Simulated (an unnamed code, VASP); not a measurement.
# Ga: VASP beside the unnamed code

INCAR

```
SYSTEM = Ga
AGGAC    = 1.0          
AGGAX    = 1.0          
ALDAC    = 0.0          
ALDAX    = 1.0          
ALGO     = Normal         ! electronic algorithm
EDIFF    = 1E-6           ! SCF threshold, eV
EDIFFG   = -0.01          ! ionic threshold
ENCUT    = 600            ! plane-wave cutoff, eV
GGA      = B5             ! functional
IBRION   = 2              ! ionic algorithm
ISIF     = 3              ! what is computed and relaxed
ISMEAR   = -1             ! smearing method
LASPH    = .True.         ! aspherical terms in the spheres
LCHARG   = .False.        ! write CHGCAR
LREAL    = .False.        ! projectors in reciprocal space
LWAVE    = .False.        ! write WAVECAR
NELM     = 80             ! most SCF steps
NSW      = 60             ! ionic steps
PREC     = Accurate       ! precision mode
SIGMA    = 0.05           ! smearing width, eV
```

KPOINTS

```
k-points
0
Gamma
  13 13 13
  0 0 0
```

Contents of POSCAR:

```
Ga
1.0
   -1.3843987196      1.3843987196      2.3112238365
    1.3843987196     -1.3843987196      2.3112238365
    1.3843987196      1.3843987196     -2.3112238365
Ga
1
Direct
    0.0000000000      0.0000000000      0.0000000000
```

File input.yaml:

```yaml
crystal:
  lattice:
    - [-1.3843987196, 1.3843987196, 2.3112238365]
    - [1.3843987196, -1.3843987196, 2.3112238365]
    - [1.3843987196, 1.3843987196, -2.3112238365]
  atoms:
    - { symbol: Ga, position: [0.0, 0.0, 0.0] }
hamiltonian:
  xc: blyp
  pseudopotentials: { kind: paw }
kpoints:
  mp_grid: { grid: [13, 13, 13] }
scf:
  occupations: { method: fermi_dirac, width: 0.05 }
output:
  forces: true
  stress: true
  eigenvalues: true
relax:
  f_tol: 0.01
  max_steps: 40
  cell: { stress_tol: 0.05 }
```

Alike in both runs: task relaxation of cell and atoms; functional BLYP; k mesh 13 × 13 × 13; occupations fermi-dirac, width 0.05 eV; no spin polarisation.

```csv
,VASP,unnamed code
version,VASP 6.6.1,unnamed code
potentials or method,"VASP PAW PBE potentials, release 64 (Ga_d)",unnamed-code PAW
plane-wave cutoff (eV),600,420
valence electrons in the cell,13,13
```

|  | VASP | unnamed code | unnamed code less VASP |
| --- | --- | --- | --- |
| gap on the k mesh at the Fermi level, each at its own relaxed structure (eV) | none | none | - |
| relaxed volume (Å³/atom) | 21.60 | 21.59 | -0.014 |
| relaxed cell length with the largest relative difference (Å) | 3.182 | 3.184 | +0.0012 |

VASP's potentials were made for PBE, not for BLYP. A gap of «none» marks a metal or a gap that the smearing closes.

Noted on VASP's run: the volume moved by over 15 %. Noted on the unnamed code's run: the volume moved by over 15 %; the plane-wave basis is chosen anew once the cell has moved, so the energies of steps on either side of that aren't comparable.

Cost of the runs:

- unnamed code: 20 s of wall time on 2 threads of an Arm Neoverse V2, started by `dft run input.yaml --threads 2 --pin off --max-ram 5632MiB --backend cpu --events-out ev --progress --plain --runs-dir out`.

Each time is that of a single run on a shared host, so it is rough. The unnamed code's time covers its whole relaxation, of 15 steps. The unnamed code was a development build. These times show the scale of the cost.
